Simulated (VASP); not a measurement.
Wanted: the native input for a VASP 6.6.1 run.

* Task: single point
* Functional: PBE
* Potentials or basis: VASP PAW PBE potentials, release 64 (Si, Cl)
* Cutoff: 500 eV
* k mesh: 6 × 6 × 6
* Occupations: gaussian, width 0.1 eV
* Spin: no spin polarisation
* Dipole correction: no
* Further INCAR settings: ALGO = Normal; EDIFF = 1e-06; NBANDS = 18

The structure of Si3Cl lies in POSCAR:

```
Si3Cl
1.0
    0.0000000000      3.2075545777      3.2075545777
    3.2075545777      0.0000000000      3.2075545777
    3.2075545777      3.2075545777      0.0000000000
Si Cl
3 1
Direct
    0.5000000000      0.5000000000      0.5000000000
    0.2500000000      0.2500000000      0.2500000000
    0.7500000000      0.7500000000      0.7500000000
    0.0000000000      0.0000000000      0.0000000000
```

The input as run:

INCAR

```
PREC     = Accurate       # precision mode
ENCUT    = 500            # plane-wave cutoff, eV
EDIFF    = 1E-6           # SCF threshold, eV
ISMEAR   = 0              # smearing method
SIGMA    = 0.1            # smearing width, eV
LREAL    = F              # projectors in reciprocal space
LASPH    = T              # aspherical terms in the spheres
NELM     = 120            # most SCF steps
ALGO     = Normal         # electronic algorithm
ISIF     = 2              # what is computed and relaxed
LWAVE    = F              # write WAVECAR
LCHARG   = F              # write CHGCAR
GGA      = PE             # functional
NBANDS   = 18             # bands
GGA_COMPAT= F
```

KPOINTS

```
regular mesh
0
Gamma
  6 6 6
```

Potentials or basis: VASP PAW PBE potentials, release 64 (Si, Cl).

Run with:

```console
$ cat potpaw_PBE.64/Si/POTCAR potpaw_PBE.64/Cl/POTCAR > POTCAR
$ mpirun -np 1 vasp_std > vasp.out
```

Results of the run:

| Property | Result |
| --- | --- |
| Pressure | 0.2 GPa |
| Band gap on the k mesh | zero (an odd number of electrons rules out a gap without spin polarisation) |

Caveat: an odd number of electrons without spin polarisation forces a metal; a magnetic or distorted state may lie lower.

Run time: 29 s on 1 thread of Intel Xeon 8259CL, with other jobs on the host, peak memory 0.2 GiB.
